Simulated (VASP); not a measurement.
Runs of VASP 6.6.1 on ZrC. The structure is that of space group Fm-3m (No. 225), or close to it. The cells are those of the table. 

| task | level | cell | smearing | gap on the mesh (eV) | pressure (GPa) |
| --- | --- | --- | --- | --- | --- |
| single point | PBE | a = 3.330 Å, angles 60.0°, 2 atoms | fermi-dirac 0.05 eV | none | 0.1 |
| single point | PBE | a = 3.306 Å, angles 60.0°, 2 atoms | fermi-dirac 0.05 eV | none | (a) |
| relaxation of cell and atoms | PBEsol+D4 | relaxed from a = 3.345 Å, angles 60.0°, 2 atoms | fermi-dirac 0.05 eV | none | 0.0 |
| single point | PBE | a = 3.345 Å, angles 60.0°, 2 atoms | gaussian 0.015 eV | none | -2.8 |

Alike in all rows: potentials or basis VASP PAW PBE potentials, release 64 (Zr_sv, C); no spin polarisation; k mesh 10 × 10 × 10.

Task: Estimate the missing entries.

Result: (a) 5.1.

Caveats: the cell stands under pressure (at least some runs); the PAW data sets were made with another functional, which shifts forces and pressure a little (at least some runs).

A k mesh can miss the band edges, and the runs leave out spin-orbit coupling on Zr.

A gap of «none» marks levels without a gap at the run's occupations.

Wall times with 2 atoms in the input: PBE single point (3 runs), 32 to 39 s each; PBEsol+D4 cell relaxation, 2 min. They ran on one MPI rank of Intel Xeon 8259CL. Launch command: `mpirun -np 1 vasp_std > vasp.out`. Each time covers all that its run computed. The hosts were shared with other jobs, which can slow a run.
